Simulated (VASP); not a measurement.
Here is a VASP 6.6.1 calculation.

File INCAR:

```
SYSTEM = KBr
  PREC = Accurate
  ENCUT = 450
  EDIFF = 1E-7
  ISMEAR = 0
  SIGMA = 0.01
  LREAL = .FALSE.
  LASPH = .TRUE.
  NELM = 120
  ALGO = Normal
  ISIF = 2
  LWAVE = .FALSE.
  LCHARG = .FALSE.
  IBRION = 2
  NSW = 50
  EDIFFG = -0.002
  GGA_COMPAT = .FALSE.
  NELMIN = 4
```

The input KPOINTS:

```
regular mesh
0
G
  6 6 6
  0 0 0
```

The input POSCAR:

```
KBr
1.0
    0.0159377666      3.1955221956      3.1955221956
    3.1955221956      0.0159377666      3.1955221956
    3.1955221956      3.1955221956      0.0159377666
K Br
1 1
Direct
    0.0000000000      0.0000000000      0.0000000000
    0.5000000000      0.5000000000      0.5000000000
```

Potentials or basis: VASP PAW LDA potentials, release 64 (K_sv, Br).

Launch:

```sh
$ cat potpaw_LDA.64/K_sv/POTCAR potpaw_LDA.64/Br/POTCAR > POTCAR
$ mpirun -np 1 vasp_std > vasp.out
```

Q: Estimate the band gap on the k mesh.

A: 4.32 eV.

Final structure:
```
CELL_PARAMETERS angstrom
0.01594 3.19552 3.19552
3.19552 0.01594 3.19552
3.19552 3.19552 0.01594
ATOMIC_POSITIONS crystal
K 0.00000 0.00000 0.00000
Br 0.50000 0.50000 0.50000
```

Caveat: the cell differs from its parent crystal (equal xy, yz and zx engineering shears of +0.5 %).

Run time: the LDA relaxation behind this (2 atoms in its input) took 9.4 s on one MPI rank of Intel Xeon 8481C. The host was shared with other jobs.
